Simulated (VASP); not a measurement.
# Si in VASP: further runs

Runs on Si. Level: PBEsol. Tasks: single point.

Program: VASP 6.6.1. These are calculated values, not measurements. Logs are shortened: lines on timing, memory, paths and dates and some standing lists are left out, and cuts for length are marked.

## (1) The cell of the first run

The cell holds a slab with vacuum, 10 atoms: a = 3.842 Å, b = 5.433 Å, c = 30.831 Å, α = 90.00°, β = 90.00°, γ = 90.00°.

## (2) Single point, PBEsol

INCAR reads:

```
SYSTEM = Si
ALGO = Normal
DIPOL = 0.5 0.5 0.371
EDIFF = 1E-6
ENCUT = 400
GGA = PS
GGA_COMPAT = .False.
IDIPOL = 3
ISIF = 2
ISMEAR = 0
LASPH = .True.
LCHARG = .False.
LDIPOL = .True.
LREAL = .False.
LWAVE = .False.
NBANDS = 31
NELM = 120
NELMDL = -8
PREC = Accurate
SIGMA = 0.1
```

KPOINTS reads:

```
k-points
0
Gamma
  9 7 1
  0 0 0
```

POSCAR reads:

```
Si
1.0
    3.8417168266      0.0000000000      0.0000000000
    0.0000000000      5.4330080390      0.0000000000
    0.0000000000      0.0000000000     30.8313525750
Si
10
Direct
    0.4937599636     -0.0563567847      0.2647249049
   -0.0062442834      0.7473252275      0.2390555986
   -0.0063137796      0.5334853536      0.3059879602
    0.4936872460      0.2858765942      0.3090388356
    0.4936904741      0.0246906715      0.3704541992
   -0.0063112763      0.7753893908      0.3697997995
   -0.0063096171      0.5252065724      0.4323186853
    0.4936908779      0.2791436513      0.4324134511
    0.4935959213      0.0267389157      0.4937070048
   -0.0064166179      0.7827336288      0.4935143932
```

Potentials or basis: VASP PAW PBE potentials, release 64 (Si).

The run is started by

```sh
cat potpaw_PBE.64/Si/POTCAR > POTCAR
mpirun -np 1 vasp_std > vasp.out
```

OUTCAR:

```text
SYSTEM = Si
   EDIFF = 1E-6
   ENCUT = 400
   GGA = PS
   ISIF = 2
   ISMEAR = 0
   LASPH = .True.
   LREAL = .False.
   NELM = 120
   NELMDL = -8
   PREC = Accurate

 ion  position               nearest neighbor table
   1  0.494  0.944  0.265-   4 2.31   2 2.34   2 2.34
   2  0.994  0.747  0.239-   1 2.34   1 2.34   3 2.37
   3  0.994  0.533  0.306-   4 2.35   4 2.35   6 2.37   2 2.37
   4  0.494  0.286  0.309-   1 2.31   3 2.35   3 2.35   5 2.37
   5  0.494  0.025  0.370-   6 2.35   6 2.35   8 2.36   4 2.37
   6  0.994  0.775  0.370-   5 2.35   5 2.35   7 2.36   3 2.37
   7  0.994  0.525  0.432-   8 2.34   8 2.34  10 2.35   6 2.36
   8  0.494  0.279  0.432-   9 2.33   7 2.34   7 2.34   5 2.36
   9  0.494  0.027  0.494-  10 2.33  10 2.33   8 2.33
  10  0.994  0.783  0.494-   9 2.33   9 2.33   7 2.35

  LATTYP: Found a simple orthorhombic cell.
 ALAT       =     3.8417168266
 B/A-ratio  =     1.4142135624
 C/A-ratio  =     8.0254099838

  Lattice vectors:

 A1 = (   3.8417168266,   0.0000000000,   0.0000000000)
 A2 = (   0.0000000000,   5.4330080390,   0.0000000000)
 A3 = (   0.0000000000,   0.0000000000,  30.8313525750)

Analysis of symmetry for initial positions (statically):
=====================================================================
 Subroutine PRICEL returns:
 Original cell was already a primitive cell.

 Routine SETGRP: Setting up the symmetry group for a
 simple orthorhombic supercell.

 Subroutine GETGRP returns: Found  1 space group operations
 (whereof  1 operations were pure point group operations)
 out of a pool of  8 trial point group operations.

The static configuration has the point symmetry C_1 .

Analysis of symmetry for dynamics (positions and initial velocities):
=====================================================================
 Subroutine PRICEL returns:
 Original cell was already a primitive cell.

 Routine SETGRP: Setting up the symmetry group for a
 simple orthorhombic supercell.

 Subroutine GETGRP returns: Found  1 space group operations
 (whereof  1 operations were pure point group operations)
 out of a pool of  8 trial point group operations.

The dynamic configuration has the point symmetry C_1 .

 Subroutine INISYM returns: Found  1 space group operations
 (whereof  1 operations are pure point group operations),
 and found     1 'primitive' translations

----------------------------------------------------------------------------------------

                                     Primitive cell

  volume of cell :     643.5144

  direct lattice vectors                    reciprocal lattice vectors
     3.841716827  0.000000000  0.000000000     0.260300289  0.000000000  0.000000000
     0.000000000  5.433008039  0.000000000     0.000000000  0.184060099  0.000000000
     0.000000000  0.000000000 30.831352575     0.000000000  0.000000000  0.032434516

  length of vectors
     3.841716827  5.433008039 30.831352575     0.260300289  0.184060099  0.032434516

  position of ions in fractional coordinates (direct lattice)
     0.493759964  0.943643215  0.264724905
     0.993755717  0.747325227  0.239055599
     0.993686220  0.533485354  0.305987960
     0.493687246  0.285876594  0.309038836
     0.493690474  0.024690671  0.370454199
     0.993688724  0.775389391  0.369799800
     0.993690383  0.525206572  0.432318685
     0.493690878  0.279143651  0.432413451
     0.493595921  0.026738916  0.493707005
     0.993583382  0.782733629  0.493514393

  ion indices of the primitive-cell ions
   primitive index   ion index
                 1           1
                 2           2
                 3           3
                 4           4
                 5           5
                 6           6
                 7           7
                 8           8
                 9           9
                10          10

----------------------------------------------------------------------------------------

 KPOINTS: k-points

Automatic generation of k-mesh.
 Grid dimensions read from file:
 generate k-points for:    9    7    1

 Generating k-lattice:

  Cartesian coordinates                     Fractional coordinates (reciprocal lattice)
     0.028922254  0.000000000  0.000000000     0.111111111  0.000000000  0.000000000
     0.000000000  0.026294300  0.000000000     0.000000000  0.142857143  0.000000000
     0.000000000  0.000000000  0.032434516     0.000000000  0.000000000  1.000000000

  Length of vectors
     0.028922254  0.026294300  0.032434516

  Shift w.r.t. Gamma in fractional coordinates (k-lattice)
     0.000000000  0.000000000  0.000000000

 Subroutine IBZKPT returns following result:
 ===========================================

 Found     32 irreducible k-points:

 Following reciprocal coordinates:
            Coordinates               Weight
  0.000000  0.000000  0.000000      1.000000
  0.111111  0.000000  0.000000      2.000000
  0.222222  0.000000  0.000000      2.000000
  0.333333  0.000000  0.000000      2.000000
  0.444444  0.000000  0.000000      2.000000
  0.000000  0.142857  0.000000      2.000000
[... 16 lines left out ...]
  0.444444 -0.285714  0.000000      2.000000
  0.000000  0.428571  0.000000      2.000000
 [... further k-points ...]
   k-points           NKPTS =     32   k-points in BZ     NKDIM =     32   number of bands    NBANDS=     31
   number of dos      NEDOS =    301   number of ions     NIONS =     10
   total plane-waves  NPLWV = 211680
   dimension x,y,z NGX =    28 NGY =   36 NGZ =  210
   dimension x,y,z NGXF=    56 NGYF=   72 NGZF=  420
   ions per type =              10
   NGX,Y,Z   is equivalent  to a cutoff of  12.12, 11.02, 11.32 a.u.
   NGXF,Y,Z  is equivalent  to a cutoff of  24.23, 22.03, 22.65 a.u.
 SYSTEM =  Si
   PREC   = accura    normal or accurate (medium, high low for compatibility)
   ISTART =      0    job   : 0-new  1-cont  2-samecut
   ICHARG =      2    charge: 1-file 2-atom 10-const
   ISPIN  =      1    spin polarized calculation?
   LNONCOLLINEAR =      F non collinear calculations
   LSORBIT =      F    spin-orbit coupling
   LASPH  =      T    aspherical Exc in radial PAW
   ENCUT  =  400.0 eV  29.40 Ry    5.42 a.u.   6.26  8.86 50.28*2*pi/ulx,y,z
   NELM   =    120;   NELMIN=  2; NELMDL= -8     # of ELM steps
   EDIFF  = 0.1E-05   stopping-criterion for ELM
   LREAL  =      F    real-space projection
   EDIFFG = 0.1E-04   stopping-criterion for IOM
   NSW    =      0    number of steps for IOM
   IBRION =     -1    ionic relax: 0-MD 1-quasi-New 2-CG
   NFREE  =      0    steps in history (QN), initial steepest desc. (CG)
   ISIF   =      2    stress and relaxation
   ISYM   =      2    0-nonsym 1-usesym 2-fastsym
   POTIM  = 0.5000    time-step for ionic-motion
   TEBEG  =    0.0;   TEEND  =   0.0 temperature during run
   PSTRESS=    0.0 pullay stress
   NELECT =      40.0000    total number of electrons
   NUPDOWN=      -1.0000    fix difference up-down
   EMIN   =  10.00;   EMAX   =-10.00  energy-range for DOS
   EFERMI =   0.00;   METHOD = LEGACY
   ISMEAR =     0;   SIGMA  =   0.10  broadening in eV -4-tet -1-fermi 0-gaus
   EFERMI_NEDOS =   21; number of points for ismear=-14 and -15
   IALGO  =     38    algorithm
   IMIX   =      4    mixing-type and parameters
     AMIX     =   0.40;   BMIX     =  1.00
     AMIX_MAG =   1.60;   BMIX_MAG =  1.00
  volume/ion in A,a.u.               =      64.35       434.26
  Fermi-wavevector in a.u.,A,eV,Ry     =   0.648498  1.225484  5.721928  0.420550
  Thomas-Fermi vector in A             =   1.717150
   LORBIT       =      0    0 simple, 1 ext, 2 COOP (PROOUT), +10 PAW based schemes
   GGA     = PS    functional components
   LHFCALC =     F    Hartree Fock is set to
   AEXX    =    0.0000 exact exchange contribution
   IVDW    =     0    specifies the selected vdW correction
   LEPSILON=     F    determine dielectric tensor
   LRPA    =     F    only Hartree local field effects (RPA)
 non-spin polarized calculation
 Gauss-broadening in eV      SIGMA  =   0.10
  energy-cutoff  :      400.00
  volume of cell :      643.51
 maximum number of plane-waves:     11730
 NGX is ok and might be reduce to    28
   NGX = 13   NGY = 17   NGZ =101

 dipolmoment           0.000000      0.000000      0.000138 electrons x Angstroem

 number of electron      40.0000001 magnetization

 dipolmoment           0.000000      0.000000     -0.007602 electrons x Angstroem

 Free energy of the ion-electron system (eV)
  ---------------------------------------------------
  ext. energy  EPLUGINS =         0.00000000
  ---------------------------------------------------
  free energy    TOTEN  =       -52.93685744 eV

  energy without entropy =      -52.90157129  energy(sigma->0) =      -52.91921436

 E-fermi :  -1.5730     XC(G=0):  -3.4972

 val. band max:       -1.5905803139   @ k =   0.1111   0.4286   0.0000
 cond. band min:      -1.5696206779   @ k =   0.0000   0.4286   0.0000
 fundamental gap:      0.0209596360
 Fermi energy:        -1.5729863110

 k-point     1 :       0.0000    0.0000    0.0000
  band No.  band energies     occupation
      1     -13.4124      2.00000
      2     -12.5779      2.00000
      3     -11.2483      2.00000
      4     -10.0344      2.00000
      5      -9.5184      2.00000
      6      -9.1459      2.00000
[... 23 lines left out ...]
     30       1.7739      0.00000
     31       2.1559      0.00000

 k-point     2 :       0.1111    0.0000    0.0000
  band No.  band energies     occupation
      1     -13.3036      2.00000
      2     -12.4682      2.00000
      3     -11.1368      2.00000
      4      -9.9213      2.00000
      5      -9.4025      2.00000
      6      -9.1981      2.00000
[... 23 lines left out ...]
     30       2.2509      0.00000
     31       2.3343      0.00000

 k-point     3 :       0.2222    0.0000    0.0000
  band No.  band energies     occupation
      1     -12.9806      2.00000
      2     -12.1420      2.00000
      3     -10.8046      2.00000
      4      -9.6037      2.00000
      5      -9.4364      2.00000
      6      -9.0530      2.00000
[... 23 lines left out ...]
     30       2.4850      0.00000
     31       2.6745      0.00000

 k-point     4 :       0.3333    0.0000    0.0000
  band No.  band energies     occupation
      1     -12.4543      2.00000
      2     -11.6091      2.00000
      3     -10.2650      2.00000
      4     -10.0693      2.00000
      5      -9.1776      2.00000
      6      -8.9787      2.00000
[... 23 lines left out ...]
     30       2.2601      0.00000
     31       2.8953      0.00000

 k-point     5 :       0.4444    0.0000    0.0000
  band No.  band energies     occupation
      1     -11.7524      2.00000
      2     -10.9388      2.00000
      3     -10.8567      2.00000
      4     -10.0327      2.00000
      5      -9.5120      2.00000
      6      -8.6107      2.00000
[... 23 lines left out ...]
     30       2.1857      0.00000
     31       2.7286      0.00000
[... 542 lines left out ...]
     30       2.7739      0.00000
     31       2.9841      0.00000

 k-point    22 :       0.4444    0.2857    0.0000
  band No.  band energies     occupation
      1     -11.5015      2.00000
      2     -10.8854      2.00000
      3     -10.6529      2.00000
      4     -10.0309      2.00000
      5      -9.4116      2.00000
      6      -8.5847      2.00000
[... 23 lines left out ...]
     30       2.3806      0.00000
     31       2.9192      0.00000

 k-point    23 :       0.4444   -0.2857    0.0000
  band No.  band energies     occupation
      1     -11.5014      2.00000
      2     -10.8854      2.00000
      3     -10.6528      2.00000
      4     -10.0310      2.00000
      5      -9.4116      2.00000
      6      -8.5847      2.00000
[... 23 lines left out ...]
     30       2.3806      0.00000
     31       2.9191      0.00000

 k-point    24 :       0.0000    0.4286    0.0000
  band No.  band energies     occupation
      1     -12.6348      2.00000
      2     -12.0633      2.00000
      3     -11.8381      2.00000
      4     -11.3383      2.00000
      5     -10.9938      2.00000
      6      -7.9399      2.00000
[... 23 lines left out ...]
     30       2.0463      0.00000
     31       2.1753      0.00000

 [... further k-points ...]

------------------------ aborting loop because EDIFF is reached ----------------------------------------

 vacuum level on the upper side and lower side of the slab       (xc-potential included)        -0.048         0.018

  FORCE on cell =-STRESS in cart. coord.  units (eV):
  Direction    XX          YY          ZZ          XY          YZ          ZX
  --------------------------------------------------------------------------------------
  -------------------------------------------------------------------------------------
  Total       -1.4201170     -0.3880461     -0.6279693     -0.0000817      0.0795127      0.0011878
  in kB       -3.5357084     -0.9661301     -1.5634742     -0.0002034      0.1979652      0.0029573
  external PRESSURE =      -2.0217709 kB  Pullay stress =       0.0000000 kB

 VOLUME and BASIS-vectors are now :
 -----------------------------------------------------------------------------
  energy-cutoff  :      400.00
  volume of cell :      643.51
      direct lattice vectors                 reciprocal lattice vectors
     3.841716827  0.000000000  0.000000000     0.260300289  0.000000000  0.000000000
     0.000000000  5.433008039  0.000000000     0.000000000  0.184060099  0.000000000
     0.000000000  0.000000000 30.831352575     0.000000000  0.000000000  0.032434516

 POSITION                                       TOTAL-FORCE (eV/Angst)
 -----------------------------------------------------------------------------------
      1.89689      5.12682      8.16183        -0.000104     -0.028434     -0.041217
      3.81773      4.06022      7.37041        -0.000033      0.014852      0.031072
      3.81746      2.89843      9.43402        -0.000040      0.003272     -0.083893
      1.89661      1.55317      9.52809         0.000103      0.007533      0.051562
      1.89662      0.13414     11.42160        -0.000103     -0.099223     -0.052040
      3.81747      4.21270     11.40143         0.000074      0.055683      0.072627
      3.81748      2.85345     13.32897        -0.000078      0.063991      0.146980
      1.89662      1.51659     13.33189        -0.000087     -0.009071      0.257171
      1.89626      0.14527     15.22165        -0.000343     -0.498592     -0.099068
      3.81707      4.25260     15.21572         0.000610      0.489988     -0.283195
 -----------------------------------------------------------------------------------
    total drift:                               -0.000340     -0.000219      0.000037

  FREE ENERGIE OF THE ION-ELECTRON SYSTEM (eV)
  ---------------------------------------------------
  free  energy   TOTEN  =       -52.9368574361 eV

  energy  without entropy=      -52.9015712913  energy(sigma->0) =      -52.91921436

 vacuum level on the upper side and lower side of the slab         3.263         3.334
```

It took 28 min on 1 thread of Oxide Virtual Turin-like, shared host; peak memory 0.62 GiB.

Results:

- Free energy: -52.9369 eV
- Largest force: 0.566 eV/Å
- Band gap on the k mesh: zero (bands 20 and 21 overlap by 0.40 eV)

Forces in eV/Å, atoms in the order of the input:
```
Si   0.000 -0.028 -0.041
Si   0.000  0.015  0.031
Si   0.000  0.003 -0.084
Si   0.000  0.008  0.052
Si   0.000 -0.099 -0.052
Si   0.000  0.056  0.073
Si   0.000  0.064  0.147
Si   0.000 -0.009  0.257
Si   0.000 -0.499 -0.099
Si   0.001  0.490 -0.283
```

Caveat: the PAW data sets were made with another functional, which shifts forces and pressure a little.

## (3) Single point, PBEsol

INCAR reads:

```
ALGO = Normal
DIPOL = 0.5 0.5 0.371
EDIFF = 1E-6
ENCUT = 400
GGA = PS
GGA_COMPAT = F
IDIPOL = 3
ISIF = 2
ISMEAR = 0
LASPH = T
LCHARG = F
LDIPOL = T
LREAL = F
LWAVE = F
NBANDS = 31
NELM = 120
NELMDL = -8
PREC = Accurate
SIGMA = 0.1
```

KPOINTS reads:

```
k-points
0
Gamma
  9 7 1
```

POSCAR is that of step 2.

Potentials or basis: VASP PAW PBE potentials, release 64 (Si).

The run is started by

```sh
cat potpaw_PBE.64/Si/POTCAR > POTCAR
mpirun -np 1 vasp_std > vasp.out
```

Wall time 29 min (1 thread of Oxide Virtual Turin-like, shared host); peak memory 0.6 GiB.

The run converged. Its results:

```
Free energy            : -52.9369 eV
Largest force          : 0.566 eV/Å
Band gap on the k mesh : zero (bands 20 and 21 overlap by 0.40 eV)
```

Forces on the atoms (eV/Å):
```
Si   0.000 -0.028 -0.041
Si   0.000  0.015  0.031
Si   0.000  0.003 -0.084
Si   0.000  0.008  0.052
Si   0.000 -0.099 -0.052
Si   0.000  0.056  0.073
Si   0.000  0.064  0.147
Si   0.000 -0.009  0.257
Si   0.000 -0.499 -0.099
Si   0.001  0.490 -0.283
```

Levels at points of the mesh, in eV from the Fermi level:
```csv
k point,band 16,band 17,band 18,band 19,band 20,band 21,band 22,band 23,band 24,band 25
"(0.00, 0.00, 0.00)",-1.23,-0.66,-0.47,-0.14,0.07,0.48,0.89,1.30,1.72,2.37
```

Caveat: the PAW data sets were made with another functional, which shifts forces and pressure a little.

The gap in the log of VASP goes by the Fermi energy; the results here count the filled bands.